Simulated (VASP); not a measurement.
The system is LuAs.

```
CELL_PARAMETERS angstrom
0.00000 2.83819 2.83819
2.83819 0.00000 2.83819
2.83819 2.83819 0.00000
ATOMIC_POSITIONS crystal
Lu 0.50000 0.50000 0.50000
As 0.00000 0.00000 0.00000
```

* Program: VASP 6.6.1
* Task: relaxation of volume and atoms at fixed shape
* Functional: PBEsol
* Potentials or basis: VASP PAW PBE potentials, release 64 (Lu, As)
* Cutoff: 600 eV
* k mesh: 7 × 7 × 7
* Occupations: methfessel-paxton, width 0.05 eV
* Spin: no spin polarisation

At the start: pressure -2.3 GPa; volume 22.86 Å³/atom.

Problem. Where does the relaxation end?

Solution. Over 3 steps the energy falls by 4.8 meV/atom and the volume is 22.22 Å³/atom (-2.8 %); space group Fm-3m (No. 225, to 0.1 Å) before and after.

Step by step:
| step | energy change (eV) | largest force (eV/Å) | pressure (GPa) | volume (Å³) |
| --- | --- | --- | --- | --- |
| 1 | 0.0000 | 0.0000 | -2.33 | 45.73 |
| 2 | -0.0047 | 0.0000 | 1.82 | 43.56 |
| 3 | -0.0096 | 0.0000 | 0.02 | 44.44 |

Final structure:
```xyz
2
Lattice="0.0000 2.8114 2.8114 2.8114 0.0000 2.8114 2.8114 2.8114 0.0000" Properties=species:S:1:pos:R:3 pbc="T T T"
Lu    2.8114    2.8114    2.8114
As    0.0000    0.0000    0.0000
```

Caveat: the PAW data sets were made with another functional, which shifts forces and pressure a little.

Time and hardware: the PBEsol cell relaxation behind this (2 atoms in its input) needed 54 s (wall time) on one MPI rank of Intel Xeon 8481C. Launch command: `mpirun -np 1 vasp_std > vasp.out`. The host was shared, so the time is rough.
